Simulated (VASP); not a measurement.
# SiGe: single point with PBE+D3(BJ)

The system is SiGe, a slab with vacuum.

```xyz
2
Lattice="3.8376 0.0000 0.0000 -1.9188 3.3235 0.0000 0.0000 0.0000 21.2756" Properties=species:S:1:pos:R:3 pbc="T T T"
Si   -1.9188    3.3235   11.5756
Ge    0.0000    2.2157   10.9876
```

```yaml
Program: VASP 6.6.1
Task: single point
Functional: PBE
Dispersion: D3(BJ)
Potentials_or_basis: VASP PAW PBE potentials, release 64 (Si, Ge_d)
Cutoff: 410 eV
k_mesh: 9 × 9 × 1
Occupations: gaussian, width 0.1 eV
Spin: no spin polarisation
```

- Largest force: 0.148 eV/Å
- Band gap on the k mesh: 0.01 eV
- Dispersion energy per atom: -0.180 eV

Forces on the atoms (eV/Å):
```
Si   0.000  0.000  0.148
Ge   0.000  0.000 -0.148
```

Levels at points of the mesh, in eV from the valence-band top:
```csv
k point,band 5,band 6,band 7,band 8,band 9,band 10,band 11,band 12,band 13,band 14
"(0.00, 0.00, 0.00)",-24.26,-11.55,-3.41,-0.69,-0.69,1.82,2.40,3.69,3.69,4.26
```

Wall time 73 s on 1 thread of Intel Xeon 8481C, on a shared host, peak memory 0.34 GiB.

Caveat: semilocal functionals underestimate gaps, and a narrow one can read as zero.
